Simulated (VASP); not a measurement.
# Pb8N in VASP: relaxation of the atoms with PBE

Aim: the relaxation of the atoms of Pb8N with PBE.

All numbers are computed with VASP 6.6.1; they aren't measurements. Logs are shortened: lines on timing, memory, paths and dates and some standing lists are left out, and cuts for length are marked.

## Step 1: The cell of the first run

The cell holds a slab with vacuum, 9 atoms: a = 7.130 Å, b = 7.130 Å, c = 18.123 Å, α = 90.00°, β = 90.00°, γ = 120.00°.

## Step 2: Relaxation of the atoms, PBE

File INCAR:

```
PREC = Accurate
ENCUT = 520
EDIFF = 1E-7
ISMEAR = 0
SIGMA = 0.1
LREAL = F
LASPH = T
NELM = 120
ALGO = Normal
ISIF = 2
LWAVE = F
LCHARG = F
LDIPOL = T
IDIPOL = 3
DIPOL = 0.5 0.5 0.304
GGA = PE
IBRION = 2
NSW = 36
EDIFFG = -0.025
GGA_COMPAT = F
NELMIN = 4
NELMDL = -8
KPAR = 4
```

File KPOINTS:

```
Automatic mesh
0
Gamma
  6 6 1
```

File POSCAR:

```
Pb8N
1.0
    7.1295023335      0.0000000000      0.0000000000
   -3.5647511668      6.1743301372      0.0000000000
    0.0000000000      0.0000000000     18.1234889141
Pb N
8 1
Selective dynamics
Direct
    0.3333333333      0.1666666667      0.2207080557  F F F
    0.3333333333      0.6666666667      0.2207080557  F F F
    0.8333333333      0.1666666667      0.2207080557  F F F
    0.8333333333      0.6666666667      0.2207080557  F F F
    0.1666666667      0.3333333333      0.3654643400  F F F
    0.1666666667      0.8333333333      0.3654643400  F F F
    0.6666666667      0.3333333333      0.3654643400  F F F
    0.6666666667      0.8333333333      0.3654643400  F F F
    0.5000000000      0.5000000000      0.3938172003  F F T
```

Potentials or basis: VASP PAW PBE potentials, release 64 (Pb_d, N).

Launch:

```
$ cat potpaw_PBE.64/Pb_d/POTCAR potpaw_PBE.64/N/POTCAR > POTCAR
$ mpirun -np 4 vasp_std > vasp.out
```

OUTCAR:

```text
PREC = Accurate
   ENCUT = 520
   EDIFF = 1E-7
   ISMEAR = 0
   LREAL = F
   LASPH = T
   NELM = 120
   ISIF = 2
   GGA = PE
   IBRION = 2
   NSW = 36
   EDIFFG = -0.025
   NELMIN = 4
   NELMDL = -8

 ion  position               nearest neighbor table
   1  0.333  0.167  0.221-   5 3.33   7 3.33   6 3.33   3 3.56   3 3.56   4 3.56   4 3.56   2 3.56
                             2 3.56
   2  0.333  0.667  0.221-   6 3.33   8 3.33   5 3.33   4 3.56   4 3.56   3 3.56   3 3.56   1 3.56
                             1 3.56
   3  0.833  0.167  0.221-   7 3.33   5 3.33   8 3.33   1 3.56   1 3.56   2 3.56   2 3.56   4 3.56
                             4 3.56
   4  0.833  0.667  0.221-   8 3.33   6 3.33   7 3.33   2 3.56   2 3.56   1 3.56   1 3.56   3 3.56
                             3 3.56
   5  0.167  0.333  0.365-   9 2.12   1 3.33   3 3.33   2 3.33   7 3.56   7 3.56   8 3.56   8 3.56
                             6 3.56   6 3.56
   6  0.167  0.833  0.365-   2 3.33   4 3.33   1 3.33   8 3.56   8 3.56   7 3.56   7 3.56   5 3.56
                             5 3.56
   7  0.667  0.333  0.365-   9 2.12   3 3.33   1 3.33   4 3.33   5 3.56   5 3.56   6 3.56   6 3.56
                             8 3.56   8 3.56
   8  0.667  0.833  0.365-   9 2.12   4 3.33   2 3.33   3 3.33   6 3.56   6 3.56   5 3.56   5 3.56
                             7 3.56   7 3.56
   9  0.500  0.500  0.394-   5 2.12   8 2.12   7 2.12

  LATTYP: Found a hexagonal cell.
 ALAT       =     7.1295023335
 C/A-ratio  =     2.5420412346

  Lattice vectors:

 A1 = (   7.1295023335,   0.0000000000,   0.0000000000)
 A2 = (  -3.5647511668,   6.1743301372,   0.0000000000)
 A3 = (   0.0000000000,   0.0000000000,  18.1234889141)

Analysis of symmetry for initial positions (statically):
=====================================================================
 Subroutine PRICEL returns:
 Original cell was already a primitive cell.

 Routine SETGRP: Setting up the symmetry group for a
 hexagonal supercell.

 Subroutine GETGRP returns: Found  6 space group operations
 (whereof  2 operations were pure point group operations)
 out of a pool of 24 trial point group operations.

The static configuration has the point symmetry C_1h.
 The point group associated with its full space group is C_3v.

Analysis of symmetry for dynamics (positions and initial velocities):
=====================================================================
 Subroutine PRICEL returns:
 Original cell was already a primitive cell.

 Routine SETGRP: Setting up the symmetry group for a
 hexagonal supercell.

 Subroutine GETGRP returns: Found  6 space group operations
[... 135 lines left out ...]
     AMIX_MAG =   1.60;   BMIX_MAG =  1.00
  volume/ion in A,a.u.               =      88.64       598.20
  Fermi-wavevector in a.u.,A,eV,Ry     =   0.863323  1.631443 10.140777  0.745326
  Thomas-Fermi vector in A             =   1.981255
   LORBIT       =      0    0 simple, 1 ext, 2 COOP (PROOUT), +10 PAW based schemes
   GGA     = PE    functional components
   LHFCALC =     F    Hartree Fock is set to
   AEXX    =    0.0000 exact exchange contribution
   IVDW    =     0    specifies the selected vdW correction
   LEPSILON=     F    determine dielectric tensor
   LRPA    =     F    only Hartree local field effects (RPA)
 conjugate gradient relaxation of ions
 non-spin polarized calculation
 Gauss-broadening in eV      SIGMA  =   0.10
  energy-cutoff  :      520.00
  volume of cell :      797.79
 maximum number of plane-waves:     21505
 NGX is ok and might be reduce to    54

 dipolmoment           0.000000      0.000000     -0.016809 electrons x Angstroem

--------------------------------------- Ionic step        1  -------------------------------------------

 number of electron     117.0000035 magnetization

 Free energy of the ion-electron system (eV)
  ---------------------------------------------------
  ext. energy  EPLUGINS =         0.00000000
  ---------------------------------------------------
  free energy    TOTEN  =       -33.02269439 eV

  energy without entropy =      -33.01485998  energy(sigma->0) =      -33.01877718

------------------------ aborting loop because EDIFF is reached ----------------------------------------

 vacuum level on the upper side and lower side of the slab       (xc-potential included)        -0.006        -0.148

  FORCE on cell =-STRESS in cart. coord.  units (eV):
  Direction    XX          YY          ZZ          XY          YZ          ZX
  --------------------------------------------------------------------------------------
  -------------------------------------------------------------------------------------
  Total        3.6361271      3.6361271      5.2665632     -0.0000000     -0.0000000      0.0000000
  in kB        7.3022848      7.3022848     10.5766228     -0.0000000     -0.0000000      0.0000000
  external PRESSURE =       8.3937308 kB  Pullay stress =       0.0000000 kB
[... 202 lines left out ...]
--------------------------------------- Ionic step        6  -------------------------------------------

 number of electron     117.0000035 magnetization

 dipolmoment           0.000000      0.000000      0.128367 electrons x Angstroem

 Free energy of the ion-electron system (eV)
  ---------------------------------------------------
  ext. energy  EPLUGINS =         0.00000000
  ---------------------------------------------------
  free energy    TOTEN  =       -33.29583246 eV

  energy without entropy =      -33.28320311  energy(sigma->0) =      -33.28951778

 E-fermi :  -0.6255     XC(G=0):  -3.9564

 val. band max:       -0.6483426876   @ k =   0.3333   0.3333   0.0000
 cond. band min:      -0.3975090186   @ k =   0.3333   0.3333   0.0000
 fundamental gap:      0.2508336690
 Fermi energy:        -0.6255494587

 k-point     1 :       0.0000    0.0000    0.0000
  band No.  band energies     occupation
      1     -17.9683      2.00000
      2     -17.9043      2.00000
      3     -17.9043      2.00000
      4     -17.8360      2.00000
      5     -17.8360      2.00000
      6     -17.7781      2.00000
[... 500 lines left out ...]
     69       2.3943      0.00000
     70       2.4402      0.00000

------------------------ aborting loop because EDIFF is reached ----------------------------------------

 vacuum level on the upper side and lower side of the slab       (xc-potential included)         0.250        -0.276

  FORCE on cell =-STRESS in cart. coord.  units (eV):
  Direction    XX          YY          ZZ          XY          YZ          ZX
  --------------------------------------------------------------------------------------
  -------------------------------------------------------------------------------------
  Total       -0.9765968     -0.9765968      4.8756860      0.0000000      0.0000000      0.0000000
  in kB       -1.9612593     -1.9612593      9.7916402      0.0000000      0.0000000      0.0000000
  external PRESSURE =       1.9563739 kB  Pullay stress =       0.0000000 kB
[... 24 lines left out ...]
  FREE ENERGIE OF THE ION-ELECTRON SYSTEM (eV)
  ---------------------------------------------------
  free  energy   TOTEN  =       -33.2958324594 eV

  energy  without entropy=      -33.2832031083  energy(sigma->0) =      -33.28951778

 reached required accuracy - stopping structural energy minimisation

 vacuum level on the upper side and lower side of the slab         3.777         3.213
```

CONTCAR:

```text
Pb8N
   1.00000000000000
     7.1295023334999996    0.0000000000000000    0.0000000000000000
    -3.5647511667999998    6.1743301372000001    0.0000000000000000
     0.0000000000000000    0.0000000000000000   18.1234889141000011
  Pb              N
     8     1
Selective dynamics
Direct
     0.3333333332999970    0.1666666667000030    0.2207080557000012   F   F   F
     0.3333333332999970    0.6666666667000030    0.2207080557000012   F   F   F
     0.8333333332999970    0.1666666667000030    0.2207080557000012   F   F   F
     0.8333333332999970    0.6666666667000030    0.2207080557000012   F   F   F
     0.1666666667000030    0.3333333332999970    0.3654643400000026   F   F   F
     0.1666666667000030    0.8333333332999970    0.3654643400000026   F   F   F
     0.6666666667000030    0.3333333332999970    0.3654643400000026   F   F   F
     0.6666666667000030    0.8333333332999970    0.3654643400000026   F   F   F
     0.5000000000000000    0.5000000000000000    0.4167929556538791   F   F   T

  0.00000000E+00  0.00000000E+00  0.00000000E+00
  0.00000000E+00  0.00000000E+00  0.00000000E+00
  0.00000000E+00  0.00000000E+00  0.00000000E+00
  0.00000000E+00  0.00000000E+00  0.00000000E+00
  0.00000000E+00  0.00000000E+00  0.00000000E+00
  0.00000000E+00  0.00000000E+00  0.00000000E+00
  0.00000000E+00  0.00000000E+00  0.00000000E+00
  0.00000000E+00  0.00000000E+00  0.00000000E+00
  0.00000000E+00  0.00000000E+00  0.00000000E+00
```

Run time: 22 min. Hardware: 4 MPI ranks of Intel Xeon 6975P-C (Granite Rapids), shared host; peak memory 1.1 GiB.

What came out:

* Free energy: -33.2958 eV
* Energy gained by relaxing: 30.3 meV/atom
* Ionic steps: 6
* Band gap on the k mesh: zero (an odd number of electrons rules out a gap without spin polarisation)

Step by step:
| step | energy change (eV) | largest force on free atoms (eV/Å) | pressure (GPa) |
| --- | --- | --- | --- |
| 1 | 0.0000 | 1.1007 | 0.84 |
| 2 | -0.0569 | 1.0378 | 0.76 |
| 3 | -0.1977 | 0.6962 | 0.51 |
| 4 | -0.2464 | 0.4796 | 0.03 |
| 5 | -0.2726 | 0.0642 | 0.22 |
| 6 | -0.2731 | 0.0042 | 0.20 |

Final structure:
```
Pb N
1.0
     7.12950    0.00000    0.00000
    -3.56475    6.17433    0.00000
     0.00000    0.00000   18.12349
Pb N
8 1
Direct
  0.33333 0.16667 0.22071
  0.33333 0.66667 0.22071
  0.83333 0.16667 0.22071
  0.83333 0.66667 0.22071
  0.16667 0.33333 0.36546
  0.16667 0.83333 0.36546
  0.66667 0.33333 0.36546
  0.66667 0.83333 0.36546
  0.50000 0.50000 0.41679
```

Caveat: spin-orbit coupling is left out, which moves the levels of the heavy elements.

The gap in the log of VASP goes by the Fermi energy; the results here count the filled bands.